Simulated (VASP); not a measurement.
# AlGaN2 (R3m) in VASP: notebook

Aim: see how the results for AlGaN2 move with the level of theory and the settings. Levels: PBE, PBEsol. Tasks: single point.

Everything below comes from runs of VASP 6.6.1. Logs are shortened: lines on timing, memory, paths and dates and some standing lists are left out, and cuts for length are marked.

## (1) The cell of the first run

Symmetry: R3m, No. 160, trigonal system. Conventional cell: a = 3.135 Å, b = 3.135 Å, c = 15.360 Å, α = 90.00°, β = 90.00°, γ = 120.00°. Al (site symmetry 3m) has 4 N at 1.88 to 1.91 Å within 2.5 Å. Within 2.6 Å of Ga (site symmetry 3m) lie 4 N at 1.93 to 1.96 Å. N (site symmetry 3m) has 3 Al at 1.91 Å and 1 Ga at 1.96 Å within 2.5 Å. Within 2.5 Å of N (site symmetry 3m) lie 1 Al at 1.88 Å and 3 Ga at 1.93 Å.

## (2) Single point, PBE

Contents of INCAR:

```
ALGO     = Normal         # electronic algorithm
EDIFF    = 1E-6           # SCF threshold, eV
ENCUT    = 600            # plane-wave cutoff, eV
GGA      = PE             # functional
GGA_COMPAT= False        
ISIF     = 2              # what is computed and relaxed
ISMEAR   = 0              # smearing method
LASPH    = True           # aspherical terms in the spheres
LCHARG   = True           # write CHGCAR
LELF     = True           # ELF
LREAL    = False          # projectors in reciprocal space
LVHAR    = True         
LWAVE    = False          # write WAVECAR
NBANDS   = 21             # bands
NELM     = 120            # most SCF steps
PREC     = Accurate       # precision mode
SIGMA    = 0.01           # smearing width, eV
```

Contents of KPOINTS:

```
k-points
0
Gamma
  4 4 4
```

Contents of POSCAR:

```
AlGaN2
1.0
    1.5677238935      0.9051258119      5.1201613484
   -1.5677238935      0.9051258119      5.1201613484
    0.0000000000     -1.8102516238      5.1201613484
Al Ga N
1 1 2
Direct
    1.0002576467      0.0002576467      0.0002576467
    0.4997971947      0.4997971947      0.4997971947
    0.3723428200      0.3723428200      0.3723428200
    0.8776023386      0.8776023386      0.8776023386
```

Potentials or basis: VASP PAW PBE potentials, release 64 (Al, Ga_d, N).

The run is started by

```bash
cat potpaw_PBE.64/Al/POTCAR potpaw_PBE.64/Ga_d/POTCAR potpaw_PBE.64/N/POTCAR > POTCAR
mpirun -np 1 vasp_std > vasp.out
```

OUTCAR:

```text
EDIFF = 1E-6
   ENCUT = 600
   GGA = PE
   ISIF = 2
   ISMEAR = 0
   LASPH = True
   LREAL = False
   NELM = 120
   PREC = Accurate

 ion  position               nearest neighbor table
   1  0.000  0.000  0.000-   4 1.88   3 1.91   3 1.91   3 1.91   2 3.13   2 3.13   2 3.13   2 3.14
                             2 3.14   2 3.14
   2  0.500  0.500  0.500-   4 1.93   4 1.93   4 1.93   3 1.96   1 3.13   1 3.13   1 3.13   1 3.14
                             1 3.14   1 3.14
   3  0.372  0.372  0.372-   1 1.91   1 1.91   1 1.91   2 1.96
   4  0.878  0.878  0.878-   1 1.88   2 1.93   2 1.93   2 1.93

  LATTYP: Found a trigonal (rhomboedric) cell.
 ALAT       =     5.4307516216
 COS(alpha) =     0.8333331339

  Lattice vectors:

 A1 = (   1.5677238935,   0.9051258119,   5.1201613484)
 A2 = (  -1.5677238935,   0.9051258119,   5.1201613484)
 A3 = (   0.0000000000,  -1.8102516238,   5.1201613484)

Analysis of symmetry for initial positions (statically):
=====================================================================
 Subroutine PRICEL returns:
 Original cell was already a primitive cell.

 Routine SETGRP: Setting up the symmetry group for a
 trigonal (rhombohedral) supercell.

 Subroutine GETGRP returns: Found  6 space group operations
 (whereof  6 operations were pure point group operations)
 out of a pool of 12 trial point group operations.

The static configuration has the point symmetry C_3v.

Analysis of symmetry for dynamics (positions and initial velocities):
=====================================================================
 Subroutine PRICEL returns:
 Original cell was already a primitive cell.

 Routine SETGRP: Setting up the symmetry group for a
 trigonal (rhombohedral) supercell.

 Subroutine GETGRP returns: Found  6 space group operations
 (whereof  6 operations were pure point group operations)
 out of a pool of 12 trial point group operations.

The dynamic configuration has the point symmetry C_3v.

 Subroutine INISYM returns: Found  6 space group operations
 (whereof  6 operations are pure point group operations),
 and found     1 'primitive' translations

----------------------------------------------------------------------------------------

                                     Primitive cell
[... 79 lines left out ...]
   LSORBIT =      F    spin-orbit coupling
   LASPH  =      T    aspherical Exc in radial PAW
   ENCUT  =  600.0 eV  44.10 Ry    6.64 a.u.  10.85 10.85 10.85*2*pi/ulx,y,z
   NELM   =    120;   NELMIN=  2; NELMDL= -5     # of ELM steps
   EDIFF  = 0.1E-05   stopping-criterion for ELM
   LREAL  =      F    real-space projection
   EDIFFG = 0.1E-04   stopping-criterion for IOM
   NSW    =      0    number of steps for IOM
   IBRION =     -1    ionic relax: 0-MD 1-quasi-New 2-CG
   NFREE  =      0    steps in history (QN), initial steepest desc. (CG)
   ISIF   =      2    stress and relaxation
   ISYM   =      2    0-nonsym 1-usesym 2-fastsym
   POTIM  = 0.5000    time-step for ionic-motion
   TEBEG  =    0.0;   TEEND  =   0.0 temperature during run
   PSTRESS=    0.0 pullay stress
   NELECT =      26.0000    total number of electrons
   NUPDOWN=      -1.0000    fix difference up-down
   EMIN   =  10.00;   EMAX   =-10.00  energy-range for DOS
   EFERMI =   0.00;   METHOD = LEGACY
   ISMEAR =     0;   SIGMA  =   0.01  broadening in eV -4-tet -1-fermi 0-gaus
   EFERMI_NEDOS =   21; number of points for ismear=-14 and -15
   IALGO  =     38    algorithm
   IMIX   =      4    mixing-type and parameters
     AMIX     =   0.40;   BMIX     =  1.00
     AMIX_MAG =   1.60;   BMIX_MAG =  1.00
  volume/ion in A,a.u.               =      10.90        73.54
  Fermi-wavevector in a.u.,A,eV,Ry     =   1.378039  2.604116 25.837343  1.898991
  Thomas-Fermi vector in A             =   2.503137
   LORBIT       =      0    0 simple, 1 ext, 2 COOP (PROOUT), +10 PAW based schemes
   GGA     = PE    functional components
   LHFCALC =     F    Hartree Fock is set to
   AEXX    =    0.0000 exact exchange contribution
   IVDW    =     0    specifies the selected vdW correction
   LEPSILON=     F    determine dielectric tensor
   LRPA    =     F    only Hartree local field effects (RPA)
 non-spin polarized calculation
 Gauss-broadening in eV      SIGMA  =   0.01
  energy-cutoff  :      600.00
  volume of cell :       43.59
 maximum number of plane-waves:      1469
 NGX is ok and might be reduce to    48
   NGX = 21   NGY = 21   NGZ = 21

 number of electron      26.0000002 magnetization

 Free energy of the ion-electron system (eV)
  ---------------------------------------------------
  ext. energy  EPLUGINS =         0.00000000
  ---------------------------------------------------
  free energy    TOTEN  =       -26.90954564 eV

  energy without entropy =      -26.90954564  energy(sigma->0) =      -26.90954564

 E-fermi :   5.8733     XC(G=0): -11.3314

 val. band max:        5.8130688818   @ k =   0.0000   0.0000   0.0000
 cond. band min:       8.5223185524   @ k =   0.0000   0.0000   0.0000
 fundamental gap:      2.7092496706
 Fermi energy:         5.8732657739

 k-point     1 :       0.0000    0.0000    0.0000
  band No.  band energies     occupation
      1      -9.8570      2.00000
      2      -8.5839      2.00000
      3      -7.3676      2.00000
      4      -7.3676      2.00000
      5      -7.0923      2.00000
      6      -7.0923      2.00000
[... 301 lines left out ...]
     20      17.2496      0.00000
     21      17.2496      0.00000

------------------------ aborting loop because EDIFF is reached ----------------------------------------

  FORCE on cell =-STRESS in cart. coord.  units (eV):
  Direction    XX          YY          ZZ          XY          YZ          ZX
  --------------------------------------------------------------------------------------
  -------------------------------------------------------------------------------------
  Total        1.4501843      1.4501843      1.3191583      0.0000000      0.0000000      0.0000000
  in kB       53.2991599     53.2991599     48.4835137      0.0000000      0.0000000      0.0000000
  external PRESSURE =      51.6939445 kB  Pullay stress =       0.0000000 kB

 VOLUME and BASIS-vectors are now :
 -----------------------------------------------------------------------------
  energy-cutoff  :      600.00
  volume of cell :       43.59
      direct lattice vectors                 reciprocal lattice vectors
     1.567723893  0.905125812  5.120161348     0.318933712  0.184136464  0.065102115
    -1.567723893  0.905125812  5.120161348    -0.318933712  0.184136464  0.065102115
     0.000000000 -1.810251624  5.120161348     0.000000000 -0.368272928  0.065102115

 POSITION                                       TOTAL-FORCE (eV/Angst)
 -----------------------------------------------------------------------------------
      0.00000      0.00000      0.00396         0.000000      0.000000      0.009215
      0.00000      0.00000      7.67713         0.000000     -0.000000     -0.000415
      0.00000      0.00000      5.71937         0.000000     -0.000000     -0.112678
      0.00000      0.00000     13.48040         0.000000     -0.000000      0.103878
 -----------------------------------------------------------------------------------
    total drift:                                0.000000     -0.000000      0.000393

  FREE ENERGIE OF THE ION-ELECTRON SYSTEM (eV)
  ---------------------------------------------------
  free  energy   TOTEN  =       -26.9095456399 eV

  energy  without entropy=      -26.9095456399  energy(sigma->0) =      -26.90954564
```

OSZICAR:

```text
N       E                     dE             d eps       ncg     rms          rms(c)
DAV:   1     0.198542598607E+03    0.19854E+03   -0.13165E+04   593   0.199E+03
DAV:   2    -0.558599767511E+01   -0.20413E+03   -0.19077E+03   561   0.459E+02
DAV:   3    -0.306567594205E+02   -0.25071E+02   -0.24735E+02   647   0.124E+02
DAV:   4    -0.314143726364E+02   -0.75761E+00   -0.75646E+00   653   0.233E+01
DAV:   5    -0.314291236941E+02   -0.14751E-01   -0.14750E-01   696   0.318E+00    0.116E+01
DAV:   6    -0.268575287446E+02    0.45716E+01   -0.13773E+01   828   0.498E+01    0.371E+00
DAV:   7    -0.269267622488E+02   -0.69234E-01   -0.11983E+00   566   0.937E+00    0.277E+00
DAV:   8    -0.269268859484E+02   -0.12370E-03   -0.17266E-01   745   0.513E+00    0.110E+00
DAV:   9    -0.269092161974E+02    0.17670E-01   -0.47823E-02   732   0.362E+00    0.378E-01
DAV:  10    -0.269093387291E+02   -0.12253E-03   -0.71958E-03   652   0.620E-01    0.950E-02
DAV:  11    -0.269095248483E+02   -0.18612E-03   -0.36516E-04   747   0.217E-01    0.274E-02
DAV:  12    -0.269095429298E+02   -0.18081E-04   -0.36132E-05   669   0.740E-02    0.114E-02
DAV:  13    -0.269095454204E+02   -0.24906E-05   -0.40409E-06   643   0.206E-02    0.651E-03
DAV:  14    -0.269095456399E+02   -0.21947E-06   -0.10695E-06   453   0.126E-02
   1 F= -.26909546E+02 E0= -.26909546E+02  d E =-.322771E-19
```

stdout:

```text
POSCAR found type information on POSCAR AlGaN
 POSCAR found :  3 types and       4 ions
 scaLAPACK will be used
 LDA part: xc-table for (Slater+PW92), standard interpolation
 POSCAR, INCAR and KPOINTS ok, starting setup
 FFT: planning ... GRIDC
 FFT: planning ... GRID_SOFT
 FFT: planning ... GRID
 WAVECAR not read
 entering main loop
```

Wall time 74 s (1 thread of Intel Xeon (Emerald Rapids), shared host); peak memory 0.32 GiB.

What came out:

```
Free energy            : -26.9095 eV
Pressure               : 5.2 GPa
Largest force          : 0.113 eV/Å
Band gap on the k mesh : 2.71 eV
```

Forces in eV/Å, atoms in the order of the input:
```
Al   0.000  0.000  0.009
Ga   0.000  0.000  0.000
N    0.000  0.000 -0.113
N    0.000  0.000  0.104
```

Stress tensor (GPa, compression positive):
```
5.33 0.00 0.00
0.00 5.33 0.00
0.00 0.00 4.85
```

Caveat: the k points lie up to 0.59 Å⁻¹ apart.

## (3) Single point, PBE

Contents of INCAR:

```
SYSTEM = AlGaN2
ALGO = Normal ; EDIFF = 1E-6
ENCUT = 600 ; GGA = PE
GGA_COMPAT = .False. ; ISIF = 2
ISMEAR = 0 ; LASPH = .True.
LCHARG = .False. ; LREAL = .False.
LWAVE = .False. ; NBANDS = 21
NELM = 120 ; PREC = Accurate
SIGMA = 0.01
```

Contents of KPOINTS:

```
k-points
0
Gamma
  4 4 4
  0 0 0
```

POSCAR is that of step 2.

Potentials or basis: VASP PAW PBE potentials, release 64 (Al, Ga_d, N).

The run is started by

```bash
cat potpaw_PBE.64/Al/POTCAR potpaw_PBE.64/Ga_d/POTCAR potpaw_PBE.64/N/POTCAR > POTCAR
mpirun -np 1 vasp_std > vasp.out
```

Wall time 55 s (1 thread of Intel Xeon 8481C, shared host); peak memory 0.32 GiB.

The run converged. Its results:

| Item | Value |
| --- | --- |
| Free energy | -26.9095 eV |
| Pressure | 5.2 GPa |
| Largest force | 0.113 eV/Å |
| Band gap on the k mesh | 2.71 eV |

Forces on the atoms (eV/Å):
```
Al   0.000  0.000  0.009
Ga   0.000  0.000  0.000
N    0.000  0.000 -0.113
N    0.000  0.000  0.104
```

Stress tensor (GPa, compression positive):
```
5.33 0.00 0.00
0.00 5.33 0.00
0.00 0.00 4.85
```

Levels at points of the mesh, in eV from the valence-band top:
```tsv
k point	band 9	band 10	band 11	band 12	band 13	band 14	band 15	band 16	band 17	band 18
(0.00, 0.00, 0.00)	-1.03	-1.03	-0.17	0.00	0.00	2.71	5.96	9.08	10.51	10.51
(0.50, 0.00, 0.00)	-5.12	-3.12	-2.72	-1.83	-1.59	5.42	5.69	7.94	9.24	10.74
(0.50, 0.50, 0.00)	-5.53	-2.42	-2.42	-0.91	-0.86	3.21	5.51	7.64	9.25	10.54
(0.50, 0.50, 0.50)	-3.17	-0.92	-0.92	-0.17	-0.17	4.73	5.46	9.30	10.08	11.34
```

Caveat: the k points lie up to 0.59 Å⁻¹ apart.

## (4) Single point, PBEsol

Contents of INCAR:

```
  PREC = Accurate
  ENCUT = 600
  EDIFF = 1E-6
  ISMEAR = 0
  SIGMA = 0.01
  LREAL = F
  LASPH = T
  NELM = 120
  ALGO = Normal
  ISIF = 2
  LWAVE = F
  LCHARG = F
  GGA = PS
  NBANDS = 21
  GGA_COMPAT = F
```

Contents of KPOINTS:

```
Automatic mesh
0
Gamma
  4 4 4
```

POSCAR is that of step 3.

The run is started by

```bash
cat potpaw_PBE.64/Al/POTCAR potpaw_PBE.64/Ga_d/POTCAR potpaw_PBE.64/N/POTCAR > POTCAR
mpirun -np 1 vasp_std > vasp.out
```

Wall time 80 s (1 thread of Intel Xeon 8481C, shared host); peak memory 0.32 GiB.

The run converged. Its results:

- Free energy: -28.6687 eV
- Pressure: 0.3 GPa
- Largest force: 0.064 eV/Å
- Band gap on the k mesh: 2.66 eV

Forces on the atoms (eV/Å):
```
Al   0.000  0.000  0.028
Ga   0.000  0.000  0.004
N    0.000  0.000  0.031
N    0.000  0.000 -0.064
```

Stress tensor (GPa, compression positive):
```
 0.45  0.00  0.00
 0.00  0.45  0.00
 0.00  0.00 -0.11
```

Levels at points of the mesh, in eV from the valence-band top:
```
           k point  band 9  band 10  band 11  band 12  band 13  band 14  band 15  band 16  band 17  band 18
(0.00, 0.00, 0.00)   -1.02    -1.02    -0.17     0.00     0.00     2.66     5.88     8.99    10.41    10.41
(0.50, 0.00, 0.00)   -5.14    -3.16    -2.74    -1.83    -1.61     5.31     5.58     7.89     9.14    10.61
(0.50, 0.50, 0.00)   -5.56    -2.43    -2.43    -0.91    -0.86     3.09     5.43     7.52     9.15    10.44
(0.50, 0.50, 0.50)   -3.19    -0.91    -0.91    -0.17    -0.17     4.68     5.39     9.21     9.98    11.25
```

Caveat: the k points lie up to 0.59 Å⁻¹ apart; the PAW data sets were made with another functional, which shifts forces and pressure a little. A k mesh can miss the band edges.

## (5) Single point, PBE

Contents of INCAR:

```
SYSTEM = AlGaN2
ALGO = Normal ; EDIFF = 1E-6
ENCUT = 600 ; GGA = PE
GGA_COMPAT = .FALSE. ; ISIF = 2
ISMEAR = 0 ; LASPH = .TRUE.
LCHARG = .FALSE. ; LREAL = .FALSE.
LWAVE = .FALSE. ; NBANDS = 21
NELM = 120 ; PREC = Accurate
SIGMA = 0.01
```

Contents of KPOINTS:

```
k-points
0
G
  6 6 6
  0 0 0
```

POSCAR is that of step 4.

The run is started by

```bash
cat potpaw_PBE.64/Al/POTCAR potpaw_PBE.64/Ga_d/POTCAR potpaw_PBE.64/N/POTCAR > POTCAR
mpirun -np 1 vasp_std > vasp.out
```

Wall time 2.8 min (1 thread of Intel Xeon (Emerald Rapids), shared host); peak memory 0.32 GiB.

The run converged. Its results:

- Free energy: -26.9554 eV
- Pressure: 5.2 GPa
- Largest force: 0.094 eV/Å
- Band gap on the k mesh: 2.72 eV

Forces on the atoms (eV/Å):
```
Al   0.000  0.000  0.009
Ga   0.000  0.000 -0.007
N    0.000  0.000 -0.094
N    0.000  0.000  0.092
```

Levels at points of the mesh, in eV from the valence-band top:
```csv
k point,band 11,band 12,band 13,band 14,band 15,band 16
"(0.00, 0.00, 0.00)",-0.17,0.00,0.00,2.72,5.98,9.09
"(0.50, 0.00, 0.00)",-2.71,-1.82,-1.59,5.43,5.70,7.95
"(0.50, 0.50, 0.00)",-2.41,-0.90,-0.85,3.23,5.52,7.65
"(0.50, 0.50, 0.50)",-0.91,-0.17,-0.17,4.75,5.47,9.31
```

Caveat: the cell stands under pressure.

## (6) Overview

```tsv
level	k mesh	gap on the mesh (eV)	pressure (GPa)	largest force (eV/Å)
PBE	4 × 4 × 4	2.71	5.2	0.11
PBEsol	4 × 4 × 4	2.66	0.3	0.06
PBE	6 × 6 × 6	2.72	5.2	0.09
```

Alike in all rows: task single point; potentials or basis VASP PAW PBE potentials, release 64 (Al, Ga_d, N); no spin polarisation; cell as given; cutoff (eV) 600; smearing gaussian 0.01 eV.

Caveats: some runs use coarse meshes; the PAW data sets were made with another functional, which shifts forces and pressure a little (at least some runs); the cell stands under pressure (at least some runs).

Total energies depend on the potentials used, so only differences within one code and one set of settings carry meaning.
